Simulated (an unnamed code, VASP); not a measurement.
Two plane-wave programs on WSe2

```
W Se
1.0
     3.29000    0.00000    0.00000
    -1.64500    2.84922    0.00000
     0.00000    0.00000   12.97000
W Se
2 4
Direct
  0.33333 0.66667 0.25000
  0.66667 0.33333 0.75000
  0.33333 0.66667 0.62100
  0.66667 0.33333 0.12100
  0.33333 0.66667 0.87900
  0.66667 0.33333 0.37900
```

Alike in both runs: task relaxation of cell and atoms; functional PBE; dispersion D3(BJ); k mesh 12 × 12 × 3; no spin polarisation.

|  | VASP | unnamed code |
| --- | --- | --- |
| version | VASP 6.6.1 | unnamed code |
| potentials or method | VASP PAW PBE potentials, release 64 (W_sv, Se) | scalar-relativistic, plane waves, PAW |
| plane-wave cutoff (eV) | 600 | 420 |
| occupations | gaussian, width 0.01 eV | fixed |
| valence electrons in the cell | 52 | 92 |

|  | VASP | unnamed code | unnamed code less VASP |
| --- | --- | --- | --- |
| gap on the k mesh at the Fermi level, each at its own relaxed structure (eV) | 0.89 | 0.89 | +0.005 |
| relaxed volume (Å³/atom) | 19.88 | 19.84 | -0.035 |
| relaxed length of the cell vector where the two differ most in proportion (Å) | 3.281 | 3.279 | -0.0021 |

VASP's potentials hold 52 valence electrons a cell and the unnamed code's 92, so a difference there can come from the potentials and not from the codes.

Neither program's run includes spin-orbit coupling.

Cost of the runs:

|  | VASP | unnamed code |
| --- | --- | --- |
| wall time | not given | 19 s |
| run on | 1 core | 16 threads |
| processor | Intel Xeon 6975P-C (Granite Rapids) | Arm Neoverse N1 |
| launch command | `mpirun -np 1 vasp_std > vasp.out` | `dft run input.yaml --threads 16 --pin off --max-ram 24576MiB --backend cpu --events-out ev --progress --plain --runs-dir out` |

Each time is that of a single run on a shared host, so it is rough. The unnamed code's time covers its whole relaxation, of 7 steps. The unnamed code was a development build. These times show the scale of the cost.
